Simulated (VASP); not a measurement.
# H4C10N in VASP: further runs, part 2 of 2

VASP 6.6.1. Earlier steps stand in the parts before.

### 3 Single point, PBE+D3(BJ)

File INCAR:

```
PREC = Accurate
ENCUT = 520
EDIFF = 1E-7
ISMEAR = 0
SIGMA = 0.02
LREAL = Auto
LASPH = True
NELM = 100
ALGO = Normal
ISIF = 2
LWAVE = False
LCHARG = True
GGA = PE
IVDW = 12
LELF = True
LVHAR = True
NBANDS = 70
```

File KPOINTS:

```
regular mesh
0
Gamma
  2 2 1
```

File POSCAR:

```
H4C10N
1.0
    5.0487420000      0.0000000000      0.0000000000
    0.0000000000      5.0487420000      0.0000000000
    0.0000000000      0.0000000000     16.1647000000
H C N
8 20 2
Direct
    0.4277867635      0.0000000000      0.0618631957
    0.0722132365      0.0000000000      0.0618631957
    0.9277867635      0.0000000000      0.0618631957
    0.5722132365      0.0000000000      0.0618631957
    0.4277867635      0.5000000000      0.0618631957
    0.0722132365      0.5000000000      0.0618631957
    0.9277867635      0.5000000000      0.0618631957
    0.5722132365      0.5000000000      0.0618631957
    0.2499999010      0.0000000000      0.1011278279
    0.7499999010      0.0000000000      0.1011278279
    0.2499999010      0.5000000000      0.1011278279
    0.7499999010      0.5000000000      0.1011278279
    0.2499999010      0.2499999010      0.1563407301
    0.7499999010      0.2499999010      0.1563407301
    0.2499999010      0.7499999010      0.1563407301
    0.7499999010      0.7499999010      0.1563407301
    0.0000198069      0.2500167368      0.2058127277
    0.4999726665      0.2500179253      0.2057746200
    0.0000101015      0.7500004952      0.2176791403
    0.4999841545      0.7500016836      0.2176438165
    0.0000027730      0.0166784122      0.2696036425
    0.4999867294      0.0167784371      0.2695241483
   -0.0000003961      0.4833295106      0.2696029001
    0.4999869274      0.4832286934      0.2695208695
    0.2499808863      0.1127298642      0.3119013035
    0.7500224808      0.1127869081      0.3118100552
    0.2499820747      0.3873083632      0.3119103973
    0.7500161426      0.3872891504      0.3118383886
    0.6612599733      0.7511197839      0.4765782848
    0.4579970614      0.7519900997      0.5015696549
```

Potentials or basis: VASP PAW PBE potentials, release 64 (H, C, N).

Launch:

```console
> cat potpaw_PBE.64/H/POTCAR potpaw_PBE.64/C/POTCAR potpaw_PBE.64/N/POTCAR > POTCAR
> mpirun -np 1 vasp_std > vasp.out
```

OUTCAR:

```text
PREC = Accurate
   ENCUT = 520
   EDIFF = 1E-7
   ISMEAR = 0
   LREAL = Auto
   LASPH = True
   NELM = 100
   ISIF = 2
   GGA = PE
   IVDW = 12
 IVDW          = 12

 ion  position               nearest neighbor table
   1  0.428  0.000  0.062-   4 0.73   9 1.10
   2  0.072  0.000  0.062-   3 0.73   9 1.10
   3  0.928  0.000  0.062-   2 0.73  10 1.10
   4  0.572  0.000  0.062-   1 0.73  10 1.10
   5  0.428  0.500  0.062-   8 0.73  11 1.10
   6  0.072  0.500  0.062-   7 0.73  11 1.10
   7  0.928  0.500  0.062-   6 0.73  12 1.10
   8  0.572  0.500  0.062-   5 0.73  12 1.10
   9  0.250  0.000  0.101-   2 1.10   1 1.10  13 1.55  15 1.55
  10  0.750  0.000  0.101-   4 1.10   3 1.10  14 1.55  16 1.55
  11  0.250  0.500  0.101-   6 1.10   5 1.10  15 1.55  13 1.55
  12  0.750  0.500  0.101-   8 1.10   7 1.10  16 1.55  14 1.55
  13  0.250  0.250  0.156-  18 1.49  17 1.49   9 1.55  11 1.55
  14  0.750  0.250  0.156-  18 1.49  17 1.49  10 1.55  12 1.55
[... 8 lines left out ...]
  23  1.000  0.483  0.270-  28 1.51  27 1.52  17 1.57  19 1.59
  24  0.500  0.483  0.270-  28 1.52  27 1.52  18 1.56  20 1.59
  25  0.250  0.113  0.312-  27 1.39  21 1.52  22 1.52
  26  0.750  0.113  0.312-  28 1.39  21 1.51  22 1.52
  27  0.250  0.387  0.312-  25 1.39  23 1.52  24 1.52
  28  0.750  0.387  0.312-  26 1.39  23 1.51  24 1.52
  29  0.661  0.751  0.477-  30 1.10
  30  0.458  0.752  0.502-  29 1.10

  LATTYP: Found a simple tetragonal cell.
 ALAT       =     5.0487420000
 C/A-ratio  =     3.2017282721

  Lattice vectors:

 A1 = (   5.0487420000,   0.0000000000,   0.0000000000)
 A2 = (   0.0000000000,   5.0487420000,   0.0000000000)
 A3 = (   0.0000000000,   0.0000000000,  16.1647000000)

Analysis of symmetry for initial positions (statically):
=====================================================================
 Subroutine PRICEL returns:
 Original cell was already a primitive cell.

 Routine SETGRP: Setting up the symmetry group for a
 simple tetragonal supercell.

 Subroutine GETGRP returns: Found  1 space group operations
 (whereof  1 operations were pure point group operations)
 out of a pool of 16 trial point group operations.

The static configuration has the point symmetry C_1 .

Analysis of symmetry for dynamics (positions and initial velocities):
=====================================================================
 Subroutine PRICEL returns:
 Original cell was already a primitive cell.

 Routine SETGRP: Setting up the symmetry group for a
 simple tetragonal supercell.

 Subroutine GETGRP returns: Found  1 space group operations
 (whereof  1 operations were pure point group operations)
 out of a pool of 16 trial point group operations.

The dynamic configuration has the point symmetry C_1 .

 Subroutine INISYM returns: Found  1 space group operations
 (whereof  1 operations are pure point group operations),
 and found     1 'primitive' translations

----------------------------------------------------------------------------------------

                                     Primitive cell

  volume of cell :     412.0349

  direct lattice vectors                    reciprocal lattice vectors
     5.048742000  0.000000000  0.000000000     0.198069143  0.000000000  0.000000000
     0.000000000  5.048742000  0.000000000     0.000000000  0.198069143  0.000000000
     0.000000000  0.000000000 16.164700000     0.000000000  0.000000000  0.061863196

[... 99 lines left out ...]
  0.500000  0.500000  0.000000      1.000000
   k-points           NKPTS =      4   k-points in BZ     NKDIM =      4   number of bands    NBANDS=     70
   number of dos      NEDOS =    301   number of ions     NIONS =     30
   total plane-waves  NPLWV = 192000
   dimension x,y,z NGX =    40 NGY =   40 NGZ =  120
   dimension x,y,z NGXF=    80 NGYF=   80 NGZF=  240
   ions per type =               8  20   2
   NGX,Y,Z   is equivalent  to a cutoff of  13.17, 13.17, 12.34 a.u.
   NGXF,Y,Z  is equivalent  to a cutoff of  26.34, 26.34, 24.68 a.u.
 SYSTEM =  unknown system
   PREC   = accura    normal or accurate (medium, high low for compatibility)
   ISTART =      0    job   : 0-new  1-cont  2-samecut
   ICHARG =      2    charge: 1-file 2-atom 10-const
   ISPIN  =      1    spin polarized calculation?
   LNONCOLLINEAR =      F non collinear calculations
   LSORBIT =      F    spin-orbit coupling
   LASPH  =      T    aspherical Exc in radial PAW
   ENCUT  =  520.0 eV  38.22 Ry    6.18 a.u.   9.39  9.39 30.06*2*pi/ulx,y,z
   NELM   =    100;   NELMIN=  2; NELMDL= -5     # of ELM steps
   EDIFF  = 0.1E-06   stopping-criterion for ELM
   LREAL  =      T    real-space projection
   EDIFFG = 0.1E-05   stopping-criterion for IOM
   NSW    =      0    number of steps for IOM
   IBRION =     -1    ionic relax: 0-MD 1-quasi-New 2-CG
   NFREE  =      0    steps in history (QN), initial steepest desc. (CG)
   ISIF   =      2    stress and relaxation
   ISYM   =      2    0-nonsym 1-usesym 2-fastsym
   POTIM  = 0.5000    time-step for ionic-motion
   TEBEG  =    0.0;   TEEND  =   0.0 temperature during run
   PSTRESS=    0.0 pullay stress
   NELECT =      98.0000    total number of electrons
   NUPDOWN=      -1.0000    fix difference up-down
   EMIN   =  10.00;   EMAX   =-10.00  energy-range for DOS
   EFERMI =   0.00;   METHOD = LEGACY
   ISMEAR =     0;   SIGMA  =   0.02  broadening in eV -4-tet -1-fermi 0-gaus
   EFERMI_NEDOS =   21; number of points for ismear=-14 and -15
   IALGO  =     38    algorithm
   IMIX   =      4    mixing-type and parameters
     AMIX     =   0.40;   BMIX     =  1.00
     AMIX_MAG =   1.60;   BMIX_MAG =  1.00
  volume/ion in A,a.u.               =      13.73        92.68
  Fermi-wavevector in a.u.,A,eV,Ry     =   1.014313  1.916775 13.998106  1.028832
  Thomas-Fermi vector in A             =   2.147534
   LORBIT       =      0    0 simple, 1 ext, 2 COOP (PROOUT), +10 PAW based schemes
   GGA     = PE    functional components
   LHFCALC =     F    Hartree Fock is set to
   AEXX    =    0.0000 exact exchange contribution
   IVDW    =    12    specifies the selected vdW correction
   LEPSILON=     F    determine dielectric tensor
   LRPA    =     F    only Hartree local field effects (RPA)
 non-spin polarized calculation
 Gauss-broadening in eV      SIGMA  =   0.02
  energy-cutoff  :      520.00
  volume of cell :      412.03
 maximum number of plane-waves:     11113
 NGX is ok and might be reduce to    40

 number of electron      98.0000006 magnetization

 Free energy of the ion-electron system (eV)
  ---------------------------------------------------
  ext. energy  EPLUGINS =         0.00000000
  ---------------------------------------------------
  free energy    TOTEN  =      -205.78313710 eV

  energy without entropy =     -205.78313710  energy(sigma->0) =     -205.78313710

 E-fermi :   0.8443     XC(G=0):  -5.8521

 val. band max:        0.7301082916   @ k =   0.0000   0.5000   0.0000
 cond. band min:       1.5091666274   @ k =   0.0000   0.5000   0.0000
 fundamental gap:      0.7790583359
 Fermi energy:         0.8443169417

 k-point     1 :       0.0000    0.0000    0.0000
  band No.  band energies     occupation
      1     -22.9682      2.00000
      2     -20.6805      2.00000
      3     -18.4526      2.00000
      4     -16.4085      2.00000
      5     -16.1167      2.00000
      6     -15.8447      2.00000
[... 245 lines left out ...]
     60       6.1150      0.00000
     61       6.1413      0.00000
 [bands above 61 left out]

------------------------ aborting loop because EDIFF is reached ----------------------------------------

 Edisp (eV)   -3.22749

 E8    (eV) :    -0.9239

  FORCE on cell =-STRESS in cart. coord.  units (eV):
  Direction    XX          YY          ZZ          XY          YZ          ZX
  --------------------------------------------------------------------------------------
  -------------------------------------------------------------------------------------
  Total      80.87207    -8.87286    -4.69107    -0.00653    -0.00522    -0.62450
  in kB     314.46703   -34.50170   -18.24099    -0.02539    -0.02029    -2.42832
  external pressure =       87.24 kB  Pullay stress =        0.00 kB

 VOLUME and BASIS-vectors are now :
 -----------------------------------------------------------------------------
  energy-cutoff  :      520.00
  volume of cell :      412.03
      direct lattice vectors                 reciprocal lattice vectors
     5.048742000  0.000000000  0.000000000     0.198069143  0.000000000  0.000000000
     0.000000000  5.048742000  0.000000000     0.000000000  0.198069143  0.000000000
     0.000000000  0.000000000 16.164700000     0.000000000  0.000000000  0.061863196

 POSITION                                       TOTAL-FORCE (eV/Angst)
 -----------------------------------------------------------------------------------
      2.15978      0.00000      1.00000        -8.940097     -0.059090      0.091194
      0.36459      0.00000      1.00000         8.940636     -0.059250      0.091153
      4.68416      0.00000      1.00000        -8.940562     -0.059327      0.091172
      2.88896      0.00000      1.00000         8.940043     -0.059237      0.091120
      2.15978      2.52437      1.00000        -8.940076      0.059050      0.091156
      0.36459      2.52437      1.00000         8.940585      0.059213      0.091130
[... 22 lines left out ...]
      3.33853      3.79221      7.70375         1.595364     -0.007678     -0.628995
      2.31231      3.79660      8.10772        -1.592862      0.006751      0.630450
 -----------------------------------------------------------------------------------
    total drift:                               -0.000093      0.001103     -0.042300

  FREE ENERGIE OF THE ION-ELECTRON SYSTEM (eV)
  ---------------------------------------------------
  free  energy   TOTEN  =      -209.0106294124 eV

  energy  without entropy=     -209.0106294124  energy(sigma->0) =     -209.01062941
```

It took 4.4 min on 1 thread of Intel Xeon Platinum 8488C (Sapphire Rapids), shared host; peak memory 0.45 GiB.

What came out:

```
Free energy                : -209.0106 eV
Largest force              : 8.941 eV/Å
Band gap on the k mesh     : 0.78 eV
Dispersion energy per atom : -0.108 eV
```

Forces in eV/Å, atoms in the order of the input:
```
H   -8.940 -0.059  0.091
H    8.941 -0.059  0.091
H   -8.941 -0.059  0.091
H    8.940 -0.059  0.091
H   -8.940  0.059  0.091
H    8.941  0.059  0.091
H   -8.941  0.059  0.091
H    8.940  0.059  0.091
C   -0.002 -0.192  1.019
C    0.002 -0.191  1.020
C   -0.002  0.192  1.019
C    0.002  0.191  1.019
C   -0.005  0.001 -3.653
C    0.003  0.001 -3.652
C   -0.002  0.000  1.199
C    0.002  0.000  1.201
C    0.000 -0.001 -0.009
C    0.000 -0.001 -0.012
C   -0.001  0.000  0.006
C    0.000  0.000  0.008
C    0.000 -0.035 -0.005
C    0.000 -0.036 -0.005
C    0.000  0.037 -0.003
C    0.000  0.038 -0.003
C    0.000 -0.055  0.032
C   -0.001 -0.056  0.033
C   -0.001  0.054  0.028
C    0.001  0.053  0.026
N    1.595 -0.008 -0.629
N   -1.593  0.007  0.630
```

Levels at points of the mesh, in eV from the valence-band top:
| k point | band 47 | band 48 | band 49 | band 50 | band 51 | band 52 |
| --- | --- | --- | --- | --- | --- | --- |
| (0.00, 0.00, 0.00) | -0.70 | -0.63 | -0.15 | 0.89 | 1.93 | 2.20 |
| (0.50, 0.00, 0.00) | -2.38 | -1.08 | -1.04 | 1.56 | 1.65 | 2.65 |
| (0.00, 0.50, 0.00) | -0.58 | -0.38 | 0.00 | 0.78 | 1.58 | 2.69 |
| (0.50, 0.50, 0.00) | -3.14 | -0.78 | -0.76 | 1.41 | 1.54 | 2.50 |

Caveat: the k points lie up to 0.62 Å⁻¹ apart; the standard files for N, O and F lose accuracy on very short bonds; there is no dipole correction, which matters where the two faces differ.
